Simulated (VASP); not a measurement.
A run of VASP 6.6.1 is set up as follows.

Contents of INCAR:

```
SYSTEM = Hf8HO15
PREC = Accurate
ENCUT = 520
EDIFF = 1E-6
ISMEAR = 0
SIGMA = 0.01
LREAL = .FALSE.
LASPH = .TRUE.
NELM = 120
ALGO = Normal
ISIF = 2
LWAVE = .FALSE.
LCHARG = .FALSE.
GGA = PE
NBANDS = 104
NELECT = 172.0
GGA_COMPAT = .FALSE.
```

The input KPOINTS:

```
Automatic mesh
0
Gamma
  1 1 1
  0.25 0.25 0.25
```

File POSCAR:

```
Hf8HO15
1.0
   -0.8929106200      5.2124939800      5.2775973300
    4.2687115500      0.0000000000      5.2725637200
    5.1616221700      5.2124939800     -0.0050336100
Hf O H
8 15 1
Direct
    0.4331882084      0.2682204033      0.0159559592
    0.9438637514      0.7648179882      0.5138752613
    0.0040948617      0.7745152557      0.9542926419
    0.5113768069      0.2681076876      0.4486996548
    0.0568995396      0.2318097916      0.4919219641
    0.5721376972      0.7359668114      0.9859050672
    0.4851816177      0.7181998715      0.5677316681
    0.9798156829      0.2317141353      0.0604344200
    0.1361184686      0.8438464330      0.6039495121
    0.6284747794      0.3530586848      0.1165910847
    0.1017620415      0.4157530337      0.1550825052
    0.5973550652      0.9174710406      0.6429844296
    0.3647686547      0.6525041465      0.8936704249
    0.8573447181      0.1585380043      0.4013686743
    0.4018921470      0.0731921787      0.3618552862
    0.9118784125      0.5768514505      0.8343052358
    0.3026211781      0.0332363545      0.0494311477
    0.7987236365      0.5353911535      0.5352184746
    0.0361855744      0.1254652617      0.8054630801
    0.2024278960      0.4648320389      0.4556673734
    0.6934120624      0.9776892273      0.9531699612
    0.4668433083      0.3827482514      0.6810026838
    0.9540116865      0.8827288167      0.1983561927
    0.5299235960      0.6225332402      0.3083382596
```

Potentials or basis: VASP PAW PBE potentials, release 64 (Hf_pv, O, H).

Launch:

```console
$ cat potpaw_PBE.64/Hf_pv/POTCAR potpaw_PBE.64/O/POTCAR potpaw_PBE.64/H/POTCAR > POTCAR
$ mpirun -np 1 vasp_std > vasp.out
```

(1) Estimate the largest force.

Results:

(1) 0.390 eV/Å.

Caveat: the k points lie up to 0.55 Å⁻¹ apart; the cell carries a net charge on a neutralising background, which shifts energy and pressure.

Cost: the PBE single point behind this (24 atoms in its input) took 2.2 min of wall time on one MPI rank of Intel Xeon 8481C. The host was shared with other jobs, which can slow a run.
